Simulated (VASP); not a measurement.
Here is a VASP 6.6.1 calculation.

INCAR

```
SYSTEM = As
PREC = Accurate ; ENCUT = 500
EDIFF = 1E-7 ; ISMEAR = -1
SIGMA = 0.1 ; LREAL = .FALSE.
LASPH = .TRUE. ; NELM = 120
ALGO = Normal ; ISIF = 3
LWAVE = .FALSE. ; LCHARG = .FALSE.
GGA = RP ; IBRION = 2
NSW = 80 ; EDIFFG = -0.01
GGA_COMPAT = .FALSE. ; NELMIN = 4
```

File KPOINTS:

```
Automatic mesh
0
G
  8 8 11
  0 0 0
```

Contents of POSCAR:

```
As
1.0
    4.6939060714      0.0000000000      0.0000000000
   -2.3469530357      4.0650419008      0.0000000000
    0.0000000000      0.0000000000      2.8773644218
As
3
Direct
    0.0000000000      0.0000000000      0.0000000000
    0.3333333333      0.6666666667      0.5000000000
    0.6666666667      0.3333333333      0.5000000000
```

Potentials or basis: VASP PAW PBE potentials, release 64 (As).

Run with:

```bash
$ cat potpaw_PBE.64/As/POTCAR > POTCAR
$ mpirun -np 1 vasp_std > vasp.out
```

(1) Predict the space group after relaxing (to 0.1 Å).

(2) What does it give for the band gap on the k mesh?

(3) Estimate the relaxed volume.

(4) What does it give for the relaxed cell?

## Answers

(1) P6/mmm (No. 191).

(2) zero (an odd number of electrons rules out a gap without spin polarisation).

(3) 19.62 Å³/atom.

(4) a = 4.885 Å, b = 4.885 Å, c = 2.848 Å, α = 90.00°, β = 90.00°, γ = 120.00°.

Caveat: the PAW data sets were made with another functional, which shifts forces and pressure a little; an odd number of electrons without spin polarisation forces a metal; a magnetic or distorted state may lie lower.

The RPBE cell relaxation behind this (3 atoms in its input) took 82 s of wall time on one MPI rank of Intel Xeon 8481C. The host was shared, so the time is rough.
